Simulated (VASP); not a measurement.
Here is a VASP 6.6.1 calculation.

INCAR

```
PREC = Accurate
ENCUT = 520
EDIFF = 1E-7
ISMEAR = 0
SIGMA = 0.1
LREAL = Auto
LASPH = True
NELM = 80
ALGO = Normal
ISIF = 2
LWAVE = False
LCHARG = True
GGA = PE
LELF = True
LVHAR = True
NBANDS = 150
LUSENCCL = False
```

Contents of KPOINTS:

```
Automatic mesh
0
Gamma
  12 12 1
```

The input POSCAR:

```
Cu
1.0
    7.4525134183      1.8075000000      0.0000000000
    0.0000000000      3.6150000000      0.0000000000
    0.0000000000      0.0000000000     24.0828122718
Cu
24
Direct
   -0.0093129731      0.0046564865      0.2942659240
    0.7615602383      0.6192198808      0.3107973569
    0.5289763354      0.2355118323      0.3276444347
    0.2950400905      0.8524799548      0.3426332705
    0.0635202812      0.4682398594      0.3603538260
    0.8212669826      0.0893665087      0.3814881751
    0.5833112361      0.7083443820      0.3993891591
    0.3497254187      0.3251372906      0.4168046451
    0.1163932418      0.9418033791      0.4353443945
    0.8818270160      0.5590864920      0.4539452038
    0.6460292449      0.1769853776      0.4725802153
    0.4108580320      0.7945709840      0.4911283128
    0.1773772621      0.4113113689      0.5088716872
    0.9422060493      0.0288969754      0.5274197847
    0.7064082781      0.6467958609      0.5460547962
    0.4718420523      0.2640789738      0.5646556055
    0.2385098754      0.8807450623      0.5831953549
    0.0049240580      0.4975379710      0.6006108409
    0.7669683115      0.1165158442      0.6185118249
    0.5247150130      0.7376424935      0.6396461740
    0.2931952036      0.3534023982      0.6573667295
    0.0592589587      0.9703705206      0.6723555653
    0.8266750558      0.5866624721      0.6892026431
    0.5975482672      0.2012258664      0.7057340760
```

Potentials or basis: VASP PAW PBE potentials, release 64 (Cu).

Run with:

```sh
$ cat potpaw_PBE.64/Cu/POTCAR > POTCAR
$ mpirun -np 1 vasp_std > vasp.out
```

Task: What does it give for the band gap on the k mesh?

Result: Zero (bands 132 and 133 overlap by 0.96 eV).

Task: What does it give for the largest force?

Result: 0.036 eV/Å.

Forces on the atoms (eV/Å):
```
Cu   0.004  0.000 -0.035
Cu  -0.007  0.000 -0.027
Cu  -0.005  0.000 -0.025
Cu   0.004  0.000 -0.016
Cu   0.001  0.000 -0.001
Cu   0.002  0.000  0.002
Cu   0.000  0.000  0.002
Cu   0.002  0.000  0.001
Cu   0.000  0.000 -0.002
Cu   0.002  0.000 -0.001
Cu   0.001  0.000  0.001
Cu  -0.001  0.000  0.002
Cu   0.001  0.000 -0.002
Cu  -0.001  0.000 -0.001
Cu  -0.002  0.000  0.001
Cu   0.000  0.000  0.002
Cu  -0.002  0.000 -0.001
Cu   0.000  0.000 -0.002
Cu  -0.002  0.000 -0.002
Cu  -0.001  0.000  0.001
Cu  -0.004  0.000  0.016
Cu   0.005  0.000  0.025
Cu   0.007  0.000  0.027
Cu  -0.004  0.000  0.035
```

Caveat: there is no dipole correction, which matters where the two faces differ.

The PBE single point behind this (24 atoms in its input) took 38 min of wall time on one NVIDIA H100 GPU, with one MPI rank of AMD EPYC 7R13 (Zen 3). The host and GPU were shared, so the time is rough.
